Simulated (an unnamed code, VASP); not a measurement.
## Hf in VASP and in the unnamed code

```xyz
2
Lattice="3.2046 0.0000 0.0000 -1.6023 2.7753 0.0000 0.0000 0.0000 5.0685" Properties=species:S:1:pos:R:3 pbc="T T T"
Hf    0.0000    1.8502    1.2671
Hf    1.6023    0.9251    3.8014
```

Alike in both runs: functional PBE; k mesh 18 × 18 × 8; occupations gaussian, width 0.1 eV; no spin polarisation.

The unnamed code relaxed the structure, and its values are those at the end. VASP's run is a single point on that final structure, the one shown.

|  | VASP | unnamed code |
| --- | --- | --- |
| version | VASP 6.6.1 | unnamed code |
| potentials or method | VASP PAW PBE potentials, release 64 (Hf_pv) | scalar-relativistic, plane waves, PAW |
| plane-wave cutoff (eV) | 520 | 420 |
| valence electrons in the cell | 20 | 52 |

|  | VASP | unnamed code | unnamed code less VASP |
| --- | --- | --- | --- |
| gap on the k mesh at the Fermi level (eV) | none | none | - |
| pressure (GPa) | -0.4 | 0.0 | +0.33 |

A gap of «none» marks a metal or a gap that the smearing closes. With one functional, cell and mesh, what is left measures potentials, basis and numerics. VASP's potentials hold 20 valence electrons a cell and the unnamed code's 52, so a difference there can come from the potentials and not from the codes.

Spin-orbit coupling is off throughout.

Run times:

|  | VASP | unnamed code |
| --- | --- | --- |
| wall time | not given | 13 s |
| run on | 1 core | 4 threads |
| processor | Intel Xeon Platinum 8559C (Emerald Rapids) | Arm Neoverse V2 |
| launch command | `mpirun -np 1 vasp_std > vasp.out` | `dft run input.yaml --threads 4 --pin off --max-ram 8192MiB --backend cpu --events-out ev --progress --plain --runs-dir out` |

Each time is that of a single run on a shared host, so it is rough. The unnamed code's time covers its whole relaxation, of 4 steps. The unnamed code was a development build.
